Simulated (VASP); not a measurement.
A run of VASP 6.6.1 is set up as follows.

File POSCAR:

```
SnSe
1.0
    0.0000000000      2.9720920222      2.9720920222
    2.9720920222      0.0000000000      2.9720920222
    2.9720920222      2.9720920222      0.0000000000
Sn Se
1 1
Direct
    0.0000000000      0.0000000000      0.0000000000
    0.5000000000      0.5000000000      0.5000000000
```

File INCAR.step1:

```
PREC = Accurate ; ENCUT = 400
EDIFF = 1E-5 ; ISMEAR = -1
SIGMA = 0.02 ; LREAL = False
LASPH = True ; NELM = 120
ALGO = Normal ; ISIF = 2
LWAVE = True ; LCHARG = False
GGA = PE ; NBANDS = 17
GGA_COMPAT = False
```

The input INCAR.step2:

```
PREC = Accurate ; ENCUT = 400
EDIFF = 1E-6 ; ISMEAR = -1
SIGMA = 0.02 ; LREAL = False
LASPH = True ; NELM = 120
ALGO = Normal ; ISIF = 2
LWAVE = False ; LCHARG = False
GGA = PE ; LHFCALC = True
HFSCREEN = 0.2079 ; PRECFOCK = Normal
ISTART = 1 ; NBANDS = 17
GGA_COMPAT = False
```

KPOINTS

```
regular mesh
0
Gamma
  6 6 6
```

Potentials or basis: VASP PAW PBE potentials, release 64 (Sn_d, Se).

The run is started by

```console
$ cat potpaw_PBE.64/Sn_d/POTCAR potpaw_PBE.64/Se/POTCAR > POTCAR
$ cp INCAR.step1 INCAR
$ mpirun -np 1 vasp_std > vasp.out
$ cp INCAR.step2 INCAR
$ mpirun -np 1 vasp_std > vasp.out
```

(1) Predict the band gap on the k mesh.

(2) Estimate the pressure.

Results:

(1) 0.59 eV.

(2) 1.4 GPa.

Caveat: the cell differs from its parent crystal (strain -1.0%); the structure was generated, so it needn't be the stable form of SnSe; the PAW data sets were made with another functional, which shifts forces and pressure a little; spin-orbit coupling is left out, which moves the levels of the heavy elements.

Time and hardware: the HSE06 single point behind this (2 atoms in its input) took 25 min of wall time on one MPI rank of Intel Xeon 6975P-C (Granite Rapids). The host was shared, so the time is rough.
